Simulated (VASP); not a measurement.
# GaN in VASP: single point with LDA

Aim: the single point of GaN with LDA.

Program: VASP 6.6.1. These are calculated values, not measurements. Logs are shortened: lines on timing, memory, paths and dates and some standing lists are left out, and cuts for length are marked.

## (1) The cell of the first run

The cell holds a slab with vacuum, 2 atoms: a = 3.137 Å, b = 3.137 Å, c = 21.120 Å, α = 90.00°, β = 90.00°, γ = 120.00°.

## (2) Single point, LDA

File INCAR:

```
  ALGO = Normal
  DIPOL = 0.5 0.5 0.645
  EDIFF = 1E-6
  ENCUT = 520
  GGA_COMPAT = False
  IDIPOL = 3
  ISIF = 2
  ISMEAR = 0
  LASPH = True
  LCHARG = False
  LDIPOL = True
  LREAL = False
  LWAVE = False
  NBANDS = 16
  NELM = 120
  NELMDL = -8
  PREC = Accurate
  SIGMA = 0.04
```

File KPOINTS:

```
k-points
0
Gamma
  12 12 1
```

File POSCAR:

```
GaN
1.0
    3.1369047829      0.0000000000      0.0000000000
   -1.5684523914      2.7166392312      0.0000000000
    0.0000000000      0.0000000000     21.1200000000
Ga N
1 1
Direct
    0.3333333333      0.6666666667      0.6442421037
    0.0000000000      0.0000000000      0.6452930167
```

Potentials or basis: VASP PAW LDA potentials, release 64 (Ga_d, N).

Run with:

```sh
cat potpaw_LDA.64/Ga_d/POTCAR potpaw_LDA.64/N/POTCAR > POTCAR
mpirun -np 1 vasp_std > vasp.out
```

OUTCAR:

```text
EDIFF = 1E-6
   ENCUT = 520
   ISIF = 2
   ISMEAR = 0
   LASPH = True
   LREAL = False
   NELM = 120
   NELMDL = -8
   PREC = Accurate

 ion  position               nearest neighbor table
   1  0.333  0.667  0.644-   2 1.81   2 1.81   2 1.81
   2  0.000  0.000  0.645-   1 1.81   1 1.81   1 1.81

  LATTYP: Found a hexagonal cell.
 ALAT       =     3.1369047829
 C/A-ratio  =     6.7327513781

  Lattice vectors:

 A1 = (   3.1369047829,   0.0000000000,   0.0000000000)
 A2 = (  -1.5684523914,   2.7166392312,   0.0000000000)
 A3 = (   0.0000000000,   0.0000000000,  21.1200000000)

Analysis of symmetry for initial positions (statically):
=====================================================================
 Subroutine PRICEL returns:
 Original cell was already a primitive cell.

 Routine SETGRP: Setting up the symmetry group for a
 hexagonal supercell.

 Subroutine GETGRP returns: Found  6 space group operations
 (whereof  6 operations were pure point group operations)
 out of a pool of 24 trial point group operations.

The static configuration has the point symmetry C_3v.

Analysis of symmetry for dynamics (positions and initial velocities):
=====================================================================
 Subroutine PRICEL returns:
 Original cell was already a primitive cell.

 Routine SETGRP: Setting up the symmetry group for a
 hexagonal supercell.

 Subroutine GETGRP returns: Found  6 space group operations
 (whereof  6 operations were pure point group operations)
 out of a pool of 24 trial point group operations.

The dynamic configuration has the point symmetry C_3v.

 Subroutine INISYM returns: Found  6 space group operations
 (whereof  6 operations are pure point group operations),
 and found     1 'primitive' translations

----------------------------------------------------------------------------------------

                                     Primitive cell

  volume of cell :     179.9812

  direct lattice vectors                    reciprocal lattice vectors
     3.136904783  0.000000000  0.000000000     0.318785577  0.184050938  0.000000000
    -1.568452391  2.716639231  0.000000000     0.000000000  0.368101877  0.000000000
     0.000000000  0.000000000 21.120000000     0.000000000  0.000000000  0.047348485

  length of vectors
     3.136904783  3.136904783 21.120000000     0.368101877  0.368101877  0.047348485

[... 79 lines left out ...]
   NFREE  =      0    steps in history (QN), initial steepest desc. (CG)
   ISIF   =      2    stress and relaxation
   ISYM   =      2    0-nonsym 1-usesym 2-fastsym
   POTIM  = 0.5000    time-step for ionic-motion
   TEBEG  =    0.0;   TEEND  =   0.0 temperature during run
   PSTRESS=    0.0 pullay stress
   NELECT =      18.0000    total number of electrons
   NUPDOWN=      -1.0000    fix difference up-down
   EMIN   =  10.00;   EMAX   =-10.00  energy-range for DOS
   EFERMI =   0.00;   METHOD = LEGACY
   ISMEAR =     0;   SIGMA  =   0.04  broadening in eV -4-tet -1-fermi 0-gaus
   EFERMI_NEDOS =   21; number of points for ismear=-14 and -15
   IALGO  =     38    algorithm
   IMIX   =      4    mixing-type and parameters
     AMIX     =   0.40;   BMIX     =  1.00
     AMIX_MAG =   1.60;   BMIX_MAG =  1.00
  volume/ion in A,a.u.               =      89.99       607.29
  Fermi-wavevector in a.u.,A,eV,Ry     =   0.759900  1.436003  7.856663  0.577448
  Thomas-Fermi vector in A             =   1.858798
   LORBIT       =      0    0 simple, 1 ext, 2 COOP (PROOUT), +10 PAW based schemes
   GGA     = CA    functional components
   LHFCALC =     F    Hartree Fock is set to
   AEXX    =    0.0000 exact exchange contribution
   IVDW    =     0    specifies the selected vdW correction
   LEPSILON=     F    determine dielectric tensor
   LRPA    =     F    only Hartree local field effects (RPA)
 non-spin polarized calculation
 Gauss-broadening in eV      SIGMA  =   0.04
  energy-cutoff  :      520.00
  volume of cell :      179.98
 maximum number of plane-waves:      4876
 NGX is ok and might be reduce to    24
   NGX = 11   NGY = 11   NGZ = 79

 dipolmoment           0.000000      0.000000     -0.000000 electrons x Angstroem

 number of electron      18.0000008 magnetization

 dipolmoment           0.000000      0.000000      0.006610 electrons x Angstroem

 Free energy of the ion-electron system (eV)
  ---------------------------------------------------
  ext. energy  EPLUGINS =         0.00000000
  ---------------------------------------------------
  free energy    TOTEN  =       -12.93622531 eV

  energy without entropy =      -12.93622531  energy(sigma->0) =      -12.93622531

 E-fermi :  -4.1561     XC(G=0):  -2.1987

 val. band max:       -4.3225945596   @ k =   0.3333   0.3333   0.0000
 cond. band min:      -1.7716724436   @ k =   0.0000   0.0000   0.0000
 fundamental gap:      2.5509221160
 Fermi energy:        -4.1561446186

 k-point     1 :       0.0000    0.0000    0.0000
  band No.  band energies     occupation
      1     -19.8080      2.00000
      2     -17.7673      2.00000
      3     -17.7673      2.00000
      4     -17.4092      2.00000
      5     -17.4092      2.00000
      6     -16.6964      2.00000
[... 338 lines left out ...]
      3     -17.5398      2.00000
      4     -17.4755      2.00000
      5     -17.3972      2.00000
      6     -14.9698      2.00000
[... 8 lines left out ...]
     15       7.3582      0.00000
     16       7.8231      0.00000

------------------------ aborting loop because EDIFF is reached ----------------------------------------

 vacuum level on the upper side and lower side of the slab       (xc-potential included)        -0.079        -0.217

  FORCE on cell =-STRESS in cart. coord.  units (eV):
  Direction    XX          YY          ZZ          XY          YZ          ZX
  --------------------------------------------------------------------------------------
  -------------------------------------------------------------------------------------
  Total        0.8902150      0.8902150     -0.0183870      0.0000000      0.0000000      0.0000000
  in kB        7.9246168      7.9246168     -0.1636797      0.0000000      0.0000000      0.0000000
  external PRESSURE =       5.2285180 kB  Pullay stress =       0.0000000 kB

 VOLUME and BASIS-vectors are now :
 -----------------------------------------------------------------------------
  energy-cutoff  :      520.00
  volume of cell :      179.98
      direct lattice vectors                 reciprocal lattice vectors
     3.136904783  0.000000000  0.000000000     0.318785577  0.184050938  0.000000000
    -1.568452391  2.716639231  0.000000000     0.000000000  0.368101877  0.000000000
     0.000000000  0.000000000 21.120000000     0.000000000  0.000000000  0.047348485

 POSITION                                       TOTAL-FORCE (eV/Angst)
 -----------------------------------------------------------------------------------
     -0.00000      1.81109     13.60639         0.000000      0.000000      0.088129
      0.00000      0.00000     13.62859        -0.000000     -0.000000     -0.088129
 -----------------------------------------------------------------------------------
    total drift:                               -0.000005      0.000004      0.000476

  FREE ENERGIE OF THE ION-ELECTRON SYSTEM (eV)
  ---------------------------------------------------
  free  energy   TOTEN  =       -12.9362253148 eV

  energy  without entropy=      -12.9362253147  energy(sigma->0) =      -12.93622531

 vacuum level on the upper side and lower side of the slab         1.217         1.076
```

OSZICAR:

```text
N       E                     dE             d eps       ncg     rms          rms(c)
DAV:   1     0.116851463036E+03    0.11685E+03   -0.80121E+03   624   0.960E+02
DAV:   2     0.227043399502E+01   -0.11458E+03   -0.10433E+03   784   0.230E+02
DAV:   3    -0.153436783859E+02   -0.17614E+02   -0.17413E+02   696   0.887E+01
[... 23 lines left out ...]
DAV:  27    -0.129362180389E+02    0.13431E-05   -0.77847E-05   728   0.870E-02    0.767E-03
DAV:  28    -0.129362205709E+02   -0.25321E-05   -0.60055E-06   808   0.198E-02    0.473E-03
DAV:  29    -0.129362230508E+02   -0.24799E-05   -0.10465E-06   520   0.126E-02    0.222E-03
DAV:  30    -0.129362244494E+02   -0.13986E-05   -0.60390E-07   480   0.619E-03    0.217E-03
DAV:  31    -0.129362253148E+02   -0.86536E-06   -0.20139E-07   520   0.423E-03
   1 F= -.12936225E+02 E0= -.12936225E+02  d E =-.946050E-11
```

Run time: 96 s. Hardware: 1 thread of Intel Xeon (Emerald Rapids), shared host; peak memory 0.25 GiB.

Results:

```
Free energy            : -12.9362 eV
Largest force          : 0.088 eV/Å
Band gap on the k mesh : 2.55 eV (least direct gap 2.72 eV)
```

Forces in eV/Å, atoms in the order of the input:
```
Ga   0.000  0.000  0.088
N    0.000  0.000 -0.088
```

Levels at points of the mesh, in eV from the valence-band top:
```csv
k point,band 6,band 7,band 8,band 9,band 10,band 11,band 12,band 13
"(0.00, 0.00, 0.00)",-12.37,-2.85,-0.17,-0.17,2.55,5.03,5.49,5.94
"(0.50, 0.00, 0.00)",-11.09,-6.33,-2.15,-0.38,4.77,5.63,8.50,9.58
```
